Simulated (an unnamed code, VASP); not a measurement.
**One calculation of GaP, two programs**

```
Ga P
1.0
     0.04115    2.72899    2.72899
     2.72899    0.04115    2.72899
     2.72899    2.72899    0.04115
Ga P
1 1
Direct
  0.00099 0.00099 0.00099
  0.24901 0.24901 0.24901
```

Change from the starting cell: strained cell.

Alike in both runs: functional LDA; k mesh 9 × 9 × 9; occupations gaussian, width 0.02 eV; no spin polarisation.

The unnamed code relaxed the structure, and its values are those at the end. VASP's run is a single point on that final structure, the one shown.

|  | VASP | unnamed code |
| --- | --- | --- |
| version | VASP 6.6.1 | unnamed code |
| potentials or method | VASP PAW LDA potentials, release 64 (Ga_d, P), cutoff 500 eV | scalar-relativistic, plane waves, PAW |
| valence electrons in the cell | 18 | 18 |

VASP gave:

| Item | Value |
| --- | --- |
| gap on the k mesh at the Fermi level (eV) | 1.32 |
| least direct gap on the mesh (eV) | 1.70 |
| pressure (GPa) | -1.1 |

Problem. What did the unnamed code give for the same quantities?

Solution. gap on the k mesh at the Fermi level (eV): 1.32; least direct gap on the mesh (eV): 1.67; pressure (GPa): -1.2.

LDA's correlation is that of Perdew and Zunger in VASP and of Perdew and Wang (1992) in the unnamed code. The unnamed code's warnings: stress scf threshold loose.

Time and hardware:

|  | unnamed code | VASP |
| --- | --- | --- |
| wall time | 6.1 s | not given |
| run on | 4 threads | 1 core |
| processor | Intel Xeon Platinum 8259CL (Skylake/Cascade Lake) | Intel Xeon 8259CL |
| launch command | `dft run input.yaml --threads 4 --pin off --max-ram 8192MiB --backend cpu --events-out ev --progress --plain --runs-dir out` | `mpirun -np 1 vasp_std > vasp.out` |

Each time is that of a single run on a host shared with other jobs, which can slow it. The unnamed code's time covers its whole relaxation, of 3 steps. The unnamed code was a development build.
